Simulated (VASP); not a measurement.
## ScAl3: single point with r2SCAN

ScAl3:

```xyz
4
Lattice="-2.0627 2.0627 4.5412 2.0627 -2.0627 4.5412 2.0627 2.0627 -4.5412" Properties=species:S:1:pos:R:3 pbc="T T T"
Sc    0.0000    0.0000    0.0000
Al    0.0000    2.0627    2.2706
Al    2.0627    0.0000    2.2706
Al    0.0000    0.0000    4.5412
```

- Program: VASP 6.6.1
- Task: single point
- Functional: r2SCAN
- Potentials or basis: VASP PAW PBE potentials, release 64 (Sc_sv, Al)
- Cutoff: 520 eV
- k mesh: 14 × 14 × 14
- Occupations: gaussian, width 0.1 eV
- Spin: no spin polarisation
- Dipole correction: no
- Further INCAR settings: ALGO = Normal; EDIFF = 1e-07; NBANDS = 18

The pressure is -7.0 GPa. The band gap on the k mesh is zero (bands 10 and 11 overlap by 2.21 eV).

Stress tensor (GPa, compression positive):
```
-6.95  0.00  0.00
 0.00 -6.95  0.00
 0.00  0.00 -7.10
```

Levels at points of the mesh, in eV from the Fermi level:
```csv
k point,band 7,band 8,band 9,band 10,band 11,band 12,band 13,band 14
"(0.00, 0.00, 0.00)",-2.39,-1.01,-1.01,-0.81,1.33,1.46,1.46,1.78
"(0.50, 0.00, 0.00)",-3.23,-3.00,-0.70,0.41,1.19,1.79,2.67,2.75
"(0.50, 0.50, 0.00)",-4.35,-3.54,-2.64,-1.97,-0.48,2.56,2.68,2.81
"(0.50, 0.50, 0.50)",-1.74,-1.10,-1.10,0.26,1.56,1.56,1.94,3.60
```

Wall time 14 min on 1 thread of Intel(R) Xeon(R) 6975P-C (Granite Rapids), with other jobs on the host, peak memory 0.49 GiB.

Caveat: the cell stands under tension; the PAW data sets were made with another functional, which shifts forces and pressure a little.
